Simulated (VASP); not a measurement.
Write the native input for VASP 6.6.1 that does the following.

```yaml
Task: relaxation of shape and atoms at fixed volume
Functional: r2SCAN
Dispersion: D3(BJ)
Potentials_or_basis: VASP PAW PBE potentials, release 64 (Mo_sv, Se)
Cutoff: 550 eV
k_mesh: 9 × 9 × 2
Occupations: gaussian, width 0.02 eV
Spin: no spin polarisation
Dipole_correction: no
Further_INCAR_settings: ALGO = Normal; EDIFF = 1e-07; IBRION = 2; EDIFFG = -0.01; NSW = 50; ISIF = 4
```

Crystal: MoSe2.

```
Mo Se
1.0
     3.33382    0.00000    0.00000
    -1.66691    2.88717    0.00000
     0.00000    0.00000   13.14194
Mo Se
2 4
Cartesian
  0.0000 1.9248 3.2855
  1.6669 0.9624 9.8565
  0.0000 1.9248 8.1842
  1.6669 0.9624 1.6133
  0.0000 1.9248 11.5287
  1.6669 0.9624 4.9577
```

The input as run:

POSCAR

```
MoSe2
1.0
    3.3338195825      0.0000000000      0.0000000000
   -1.6669097913      2.8871724501      0.0000000000
    0.0000000000      0.0000000000     13.1419388813
Mo Se
2 4
Direct
    0.3333333333      0.6666666667      0.2500000000
    0.6666666667      0.3333333333      0.7500000000
    0.3333333333      0.6666666667      0.6227560086
    0.6666666667      0.3333333333      0.1227560086
    0.3333333333      0.6666666667      0.8772439914
    0.6666666667      0.3333333333      0.3772439914
```

INCAR.step1

```
SYSTEM = MoSe2
PREC = Accurate ; ENCUT = 550
ISMEAR = 0 ; SIGMA = 0.02
LREAL = .FALSE. ; LASPH = .TRUE.
NELM = 120 ; GGA = PE
ALGO = Normal ; EDIFF = 1E-5
LWAVE = .TRUE. ; LCHARG = .FALSE.
GGA_COMPAT = .FALSE. ; IBRION = 2
ISIF = 3 ; EDIFFG = -0.005
NELMIN = 4 ; NSW = 100
```

INCAR.step2

```
SYSTEM = MoSe2
PREC = Accurate ; ENCUT = 550
EDIFF = 1E-7 ; ISMEAR = 0
SIGMA = 0.02 ; LREAL = .FALSE.
LASPH = .TRUE. ; NELM = 120
ALGO = Normal ; ISIF = 4
LWAVE = .FALSE. ; LCHARG = .FALSE.
METAGGA = R2SCAN ; LMIXTAU = .TRUE.
IVDW = 12 ; VDW_S6 = 1.0
VDW_S8 = 0.78981345 ; VDW_A1 = 0.49484001
VDW_A2 = 5.73083694 ; IBRION = 2
NSW = 50 ; EDIFFG = -0.01
ISTART = 1 ; GGA_COMPAT = .FALSE.
NELMIN = 4
```

KPOINTS

```
Automatic mesh
0
G
  9 9 2
  0 0 0
```

Potentials or basis: VASP PAW PBE potentials, release 64 (Mo_sv, Se).

Run with:

```console
$ cat potpaw_PBE.64/Mo_sv/POTCAR potpaw_PBE.64/Se/POTCAR > POTCAR
$ cp INCAR.step1 INCAR
$ mpirun -np 1 vasp_std > vasp.out
$ cp INCAR.step2 INCAR
$ mpirun -np 1 vasp_std > vasp.out
```

Results of the run:

* Energy gained by relaxing: 4.4 meV/atom
* Ionic steps: 5
* Pressure after relaxing: -0.9 GPa
* Largest force after relaxing: 0.006 eV/Å
* Band gap on the k mesh: 1.16 eV (least direct gap 1.48 eV)
* Dispersion energy per atom: -0.211 eV

Caveat: the PAW data sets were made with another functional, which shifts forces and pressure a little.

It took 65 min on 1 thread of Intel(R) Xeon(R) Platinum 8259CL CPU @ 2.50GHz (Skylake/Cascade Lake), with other jobs on the host, peak memory 0.37 GiB.
